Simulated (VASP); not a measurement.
# B3P (P-6m2) in VASP: relaxation of cell and atoms with PBE

Aim: the relaxation of cell and atoms of B3P with PBE.

All numbers are computed with VASP 6.6.1; they aren't measurements. Logs are shortened: lines on timing, memory, paths and dates and some standing lists are left out, and cuts for length are marked.

### Step 1. The cell of the first run

It takes space group P-6m2 (No. 187, hexagonal). Conventional cell: a = 3.928 Å, b = 3.928 Å, c = 3.322 Å, α = 90.00°, β = 90.00°, γ = 120.00°. B (site symmetry mm2) has 2 B at 1.25 Å within 1.7 Å. P (site symmetry -6m2) has 6 B at 2.27 Å within 3.0 Å.

The cell was generated, and may not be a known phase.

### Step 2. Relaxation of cell and atoms, PBE

INCAR reads:

```
SYSTEM = B3P
PREC     = Accurate       ! precision mode
ENCUT    = 1230           ! plane-wave cutoff, eV
EDIFF    = 1E-7           ! SCF threshold, eV
ISMEAR   = 0              ! smearing method
SIGMA    = 0.1            ! smearing width, eV
LREAL    = .FALSE.        ! projectors in reciprocal space
LASPH    = .TRUE.         ! aspherical terms in the spheres
NELM     = 120            ! most SCF steps
ALGO     = Normal         ! electronic algorithm
ISIF     = 3              ! what is computed and relaxed
LWAVE    = .FALSE.        ! write WAVECAR
LCHARG   = .FALSE.        ! write CHGCAR
GGA      = PE             ! functional
IBRION   = 2              ! ionic algorithm
NSW      = 90             ! ionic steps
EDIFFG   = -0.04          ! ionic threshold
GGA_COMPAT= .FALSE.      
NELMIN   = 4
```

KPOINTS reads:

```
regular mesh
0
G
  6 6 6
  0 0 0
```

POSCAR reads:

```
B3P
1.0
    3.9276286300      0.0000000000      0.0000000000
   -1.9638143200      3.4014261700      0.0000000000
    0.0000000000      0.0000000000      3.3219461100
B P
3 1
Direct
    0.5603524900      0.4396475100      0.5000000000
    0.5603524900      0.1207049800      0.5000000000
    0.8792950200      0.4396475100      0.5000000000
    0.3333333300      0.6666666700      0.0000000000
```

Potentials or basis: VASP PAW PBE potentials, release 64 (B_h, P).

Run with:

```
> cat potpaw_PBE.64/B_h/POTCAR potpaw_PBE.64/P/POTCAR > POTCAR
> mpirun -np 1 vasp_std > vasp.out
```

OUTCAR:

```text
SYSTEM = B3P
   PREC = Accurate
   ENCUT = 1230
   EDIFF = 1E-7
   ISMEAR = 0
   LREAL = .FALSE.
   LASPH = .TRUE.
   NELM = 120
   ISIF = 3
   GGA = PE
   IBRION = 2
   NSW = 90
   EDIFFG = -0.04
   NELMIN = 4

 ion  position               nearest neighbor table
   1  0.560  0.440  0.500-   3 1.25   2 1.25
   2  0.560  0.121  0.500-   3 1.25   1 1.25
   3  0.879  0.440  0.500-   2 1.25   1 1.25
   4  0.333  0.667  0.000-

  LATTYP: Found a hexagonal cell.
 ALAT       =     3.9276286300
 C/A-ratio  =     0.8457892594

  Lattice vectors:

 A1 = (   3.9276286300,   0.0000000000,   0.0000000000)
 A2 = (  -1.9638143200,   3.4014261700,   0.0000000000)
 A3 = (   0.0000000000,   0.0000000000,   3.3219461100)

Analysis of symmetry for initial positions (statically):
=====================================================================
 Subroutine PRICEL returns:
 Original cell was already a primitive cell.

 Routine SETGRP: Setting up the symmetry group for a
 hexagonal supercell.

 Subroutine GETGRP returns: Found 12 space group operations
 (whereof 12 operations were pure point group operations)
 out of a pool of 24 trial point group operations.

The static configuration has the point symmetry D_3h.

Analysis of symmetry for dynamics (positions and initial velocities):
=====================================================================
 Subroutine PRICEL returns:
 Original cell was already a primitive cell.

 Routine SETGRP: Setting up the symmetry group for a
 hexagonal supercell.

 Subroutine GETGRP returns: Found 12 space group operations
 (whereof 12 operations were pure point group operations)
 out of a pool of 24 trial point group operations.

The dynamic configuration has the point symmetry D_3h.

 Subroutine INISYM returns: Found 12 space group operations
 (whereof 12 operations are pure point group operations),
 and found     1 'primitive' translations

----------------------------------------------------------------------------------------

                                     Primitive cell

  volume of cell :      44.3797

  direct lattice vectors                    reciprocal lattice vectors
     3.927628630  0.000000000  0.000000000     0.254606556  0.146997164  0.000000000
    -1.963814320  3.401426170  0.000000000     0.000000000  0.293994328  0.000000000
     0.000000000  0.000000000  3.321946110     0.000000000  0.000000000  0.301028363

  length of vectors
     3.927628630  3.927628632  3.321946110     0.293994328  0.293994328  0.301028363

  position of ions in fractional coordinates (direct lattice)
     0.560352490  0.439647510  0.500000000
     0.560352490  0.120704980  0.500000000
     0.879295020  0.439647510  0.500000000
     0.333333330  0.666666670  0.000000000

  ion indices of the primitive-cell ions
   primitive index   ion index
                 1           1
                 2           2
                 3           3
                 4           4

----------------------------------------------------------------------------------------

 KPOINTS: regular mesh

Automatic generation of k-mesh.
 Grid dimensions read from file:
 generate k-points for:    6    6    6

 Generating k-lattice:

  Cartesian coordinates                     Fractional coordinates (reciprocal lattice)
     0.042434426  0.024499527  0.000000000     0.166666667  0.000000000  0.000000000
     0.000000000  0.048999055  0.000000000     0.000000000  0.166666667  0.000000000
     0.000000000  0.000000000  0.050171394     0.000000000  0.000000000  0.166666667

  Length of vectors
     0.048999055  0.048999055  0.050171394

  Shift w.r.t. Gamma in fractional coordinates (k-lattice)
     0.000000000  0.000000000  0.000000000

 Subroutine IBZKPT returns following result:
 ===========================================

 Found     28 irreducible k-points:

 Following reciprocal coordinates:
            Coordinates               Weight
  0.000000  0.000000  0.000000      1.000000
  0.166667  0.000000  0.000000      6.000000
  0.333333  0.000000  0.000000      6.000000
  0.500000  0.000000  0.000000      3.000000
  0.166667  0.166667  0.000000      6.000000
  0.333333  0.166667  0.000000     12.000000
[... 16 lines left out ...]
  0.166667  0.000000  0.500000      6.000000
  0.333333  0.000000  0.500000      6.000000
 [... further k-points ...]
   k-points           NKPTS =     28   k-points in BZ     NKDIM =     28   number of bands    NBANDS=     11
   number of dos      NEDOS =    301   number of ions     NIONS =      4
   total plane-waves  NPLWV =  92160
   dimension x,y,z NGX =    48 NGY =   48 NGZ =   40
   dimension x,y,z NGXF=    96 NGYF=   96 NGZF=   80
   ions per type =               3   1
   NGX,Y,Z   is equivalent  to a cutoff of  20.32, 20.32, 20.02 a.u.
   NGXF,Y,Z  is equivalent  to a cutoff of  40.63, 40.63, 40.04 a.u.
 SYSTEM =  B3P
   PREC   = accura    normal or accurate (medium, high low for compatibility)
   ISTART =      0    job   : 0-new  1-cont  2-samecut
   ICHARG =      2    charge: 1-file 2-atom 10-const
   ISPIN  =      1    spin polarized calculation?
   LNONCOLLINEAR =      F non collinear calculations
   LSORBIT =      F    spin-orbit coupling
   LASPH  =      T    aspherical Exc in radial PAW
   ENCUT  = 1230.0 eV  90.40 Ry    9.51 a.u.  11.23 11.23  9.50*2*pi/ulx,y,z
   NELM   =    120;   NELMIN=  4; NELMDL= -5     # of ELM steps
   EDIFF  = 0.1E-06   stopping-criterion for ELM
   LREAL  =      F    real-space projection
   EDIFFG = -.4E-01   stopping-criterion for IOM
   NSW    =     90    number of steps for IOM
   IBRION =      2    ionic relax: 0-MD 1-quasi-New 2-CG
   NFREE  =      1    steps in history (QN), initial steepest desc. (CG)
   ISIF   =      3    stress and relaxation
   ISYM   =      2    0-nonsym 1-usesym 2-fastsym
   POTIM  = 0.5000    time-step for ionic-motion
   TEBEG  =    0.0;   TEEND  =   0.0 temperature during run
   PSTRESS=    0.0 pullay stress
   NELECT =      14.0000    total number of electrons
   NUPDOWN=      -1.0000    fix difference up-down
   EMIN   =  10.00;   EMAX   =-10.00  energy-range for DOS
   EFERMI =   0.00;   METHOD = LEGACY
   ISMEAR =     0;   SIGMA  =   0.10  broadening in eV -4-tet -1-fermi 0-gaus
   EFERMI_NEDOS =   21; number of points for ismear=-14 and -15
   IALGO  =     38    algorithm
   IMIX   =      4    mixing-type and parameters
     AMIX     =   0.40;   BMIX     =  1.00
     AMIX_MAG =   1.60;   BMIX_MAG =  1.00
  volume/ion in A,a.u.               =      11.09        74.87
  Fermi-wavevector in a.u.,A,eV,Ry     =   1.114439  2.105984 16.898075  1.241973
  Thomas-Fermi vector in A             =   2.251034
   LORBIT       =      0    0 simple, 1 ext, 2 COOP (PROOUT), +10 PAW based schemes
   GGA     = PE    functional components
   LHFCALC =     F    Hartree Fock is set to
   AEXX    =    0.0000 exact exchange contribution
   IVDW    =     0    specifies the selected vdW correction
   LEPSILON=     F    determine dielectric tensor
   LRPA    =     F    only Hartree local field effects (RPA)
 conjugate gradient relaxation of ions
 non-spin polarized calculation
 Gauss-broadening in eV      SIGMA  =   0.10
  energy-cutoff  :     1230.00
  volume of cell :       44.38
 maximum number of plane-waves:      4375
 NGX is ok and might be reduce to    48

--------------------------------------- Ionic step        1  -------------------------------------------

 number of electron      14.0000000 magnetization

 Free energy of the ion-electron system (eV)
  ---------------------------------------------------
  ext. energy  EPLUGINS =         0.00000000
  ---------------------------------------------------
  free energy    TOTEN  =       -14.16791954 eV

  energy without entropy =      -14.15673650  energy(sigma->0) =      -14.16232802

------------------------ aborting loop because EDIFF is reached ----------------------------------------

  FORCE on cell =-STRESS in cart. coord.  units (eV):
  Direction    XX          YY          ZZ          XY          YZ          ZX
  --------------------------------------------------------------------------------------
  -------------------------------------------------------------------------------------
  Total       28.2468336     28.2468336     -7.4832330     -0.0000000      0.0000000      0.0000000
  in kB     1019.7560836   1019.7560835   -270.1567347     -0.0000015      0.0000000      0.0000000
  external PRESSURE =     589.7851441 kB  Pullay stress =       0.0000000 kB
[... 25 lines left out ...]
--------------------------------------- Ionic step        2  -------------------------------------------

 number of electron      13.9999998 magnetization

 E-fermi :   1.7880     XC(G=0):  -6.2003

 val. band max:        1.5409809219   @ k =   0.0000   0.0000   0.0000
 cond. band min:       1.9873912989   @ k =   0.0000   0.0000   0.0000
 fundamental gap:      0.4464103770
 Fermi energy:         1.7879664286

 k-point     1 :       0.0000    0.0000    0.0000
  band No.  band energies     occupation
      1     -32.1437      2.00000
      2     -21.6688      2.00000
      3     -10.9852      2.00000
      4     -10.9852      2.00000
      5      -2.4740      2.00000
      6       1.5410      1.99952
      7       1.5410      1.99952
      8       1.9874      0.00480
      9       5.5236      0.00000
     10       5.5236      0.00000
     11       6.0005      0.00000
[... 309 lines left out ...]
 k-point    24 :       0.3333    0.0000    0.5000
  band No.  band energies     occupation
      1     -32.8406      2.00000
      2     -20.1235      2.00000
      3     -10.2103      2.00000
      4     -10.1992      2.00000
      5      -4.2264      2.00000
      6      -2.1677      2.00000
      7      -2.0700      2.00000
      8       4.3393      0.00000
      9       5.1249      0.00000
     10       5.6583      0.00000
     11       8.5149      0.00000

 [... further k-points ...]

------------------------ aborting loop because EDIFF is reached ----------------------------------------

  FORCE on cell =-STRESS in cart. coord.  units (eV):
  Direction    XX          YY          ZZ          XY          YZ          ZX
  --------------------------------------------------------------------------------------
  -------------------------------------------------------------------------------------
  Total      230.8331592    230.8331592    100.2578758     -0.0000005      0.0000000      0.0000000
  in kB     5096.3189229   5096.3189219   2213.4866219     -0.0000113      0.0000000      0.0000000
  external PRESSURE =    4135.3748222 kB  Pullay stress =       0.0000000 kB
[... 57 lines left out ...]
  FREE ENERGIE OF THE ION-ELECTRON SYSTEM (eV)
  ---------------------------------------------------
  free  energy   TOTEN  =       -21.5941342259 eV

  energy  without entropy=      -21.5863536031  energy(sigma->0) =      -21.59024391

[... ionic steps 4 to 22 ...]

--------------------------------------- Ionic step       23  -------------------------------------------

 number of electron      14.0000000 magnetization

------------------------ aborting loop because EDIFF is reached ----------------------------------------
[... 71 lines left out ...]
--------------------------------------- Ionic step       25  -------------------------------------------

 number of electron      14.0000000 magnetization

 Free energy of the ion-electron system (eV)
  ---------------------------------------------------
  ext. energy  EPLUGINS =         0.00000000
  ---------------------------------------------------
  free energy    TOTEN  =       -22.22750052 eV

  energy without entropy =      -22.22298661  energy(sigma->0) =      -22.22524356

 E-fermi :   7.7746     XC(G=0): -10.9932

 val. band max:        7.7020978986   @ k =   0.3333   0.0000   0.0000
 cond. band min:       7.7997761797   @ k =   0.3333   0.1667   0.0000
 fundamental gap:      0.0976782811
 Fermi energy:         7.7746052416

 k-point     1 :       0.0000    0.0000    0.0000
  band No.  band energies     occupation
      1      -8.8050      2.00000
      2      -0.8811      2.00000
      3       1.0860      2.00000
      4       3.1028      2.00000
      5       3.1028      2.00000
      6       5.5120      2.00000
      7       5.5120      2.00000
      8       5.8352      2.00000
      9      11.1263      0.00000
     10      11.1263      0.00000
     11      12.9932      0.00000
[... 309 lines left out ...]
 k-point    24 :       0.3333    0.0000    0.5000
  band No.  band energies     occupation
      1      -5.3915      2.00000
      2      -4.7058      2.00000
      3      -1.6643      2.00000
      4       1.9078      2.00000
      5       3.3234      2.00000
      6       4.2413      2.00000
      7       4.3756      2.00000
      8      10.5578      0.00000
      9      10.7335      0.00000
     10      10.9601      0.00000
     11      15.6638      0.00000

 [... further k-points ...]

------------------------ aborting loop because EDIFF is reached ----------------------------------------

  FORCE on cell =-STRESS in cart. coord.  units (eV):
  Direction    XX          YY          ZZ          XY          YZ          ZX
  --------------------------------------------------------------------------------------
  -------------------------------------------------------------------------------------
  Total       -0.0006934     -0.0006934     -0.0068679      0.0000000     -0.0000000      0.0000000
  in kB       -0.0278467     -0.0278467     -0.2758032      0.0000000     -0.0000000      0.0000000
  external PRESSURE =      -0.1104988 kB  Pullay stress =       0.0000000 kB
[... 19 lines left out ...]
  FREE ENERGIE OF THE ION-ELECTRON SYSTEM (eV)
  ---------------------------------------------------
  free  energy   TOTEN  =       -22.2275005170 eV

  energy  without entropy=      -22.2229866100  energy(sigma->0) =      -22.22524356

 reached required accuracy - stopping structural energy minimisation
```

Wall time 5.1 min (1 thread of Intel Xeon 6975P-C (Granite Rapids), shared host); peak memory 0.33 GiB.

Results:

```yaml
Free_energy: -22.2275 eV
Relaxed_volume: 9.97 Å³/atom
Relaxed_cell: a = 3.745 Å, b = 3.745 Å, c = 3.285 Å, α = 90.00°, β = 90.00°, γ = 120.00°
Space_group_after_relaxing_to_0.1_Å: P-6m2 (No. 187)
Pressure_after_relaxing: 0.0 GPa
Largest_force_after_relaxing: 0.023 eV/Å
Band_gap_on_the_k_mesh: zero (bands 7 and 8 overlap by 2.48 eV)
```

Forces in eV/Å, atoms in the order of the input:
```
B    0.020 -0.011  0.000
B    0.000  0.023  0.000
B   -0.020 -0.011  0.000
P    0.000  0.000  0.000
```

Final structure:
```xyz
4
Lattice="3.7448 0.0000 0.0000 -1.8724 3.2431 0.0000 0.0000 0.0000 3.2850" Properties=species:S:1:pos:R:3 pbc="T T T"
B     1.0004    1.5845    1.6425
B     1.8724    0.0741    1.6425
B     2.7445    1.5845    1.6425
P     0.0000    2.1621    0.0000
```

The gap in the log of VASP goes by the Fermi energy; the results here count the filled bands.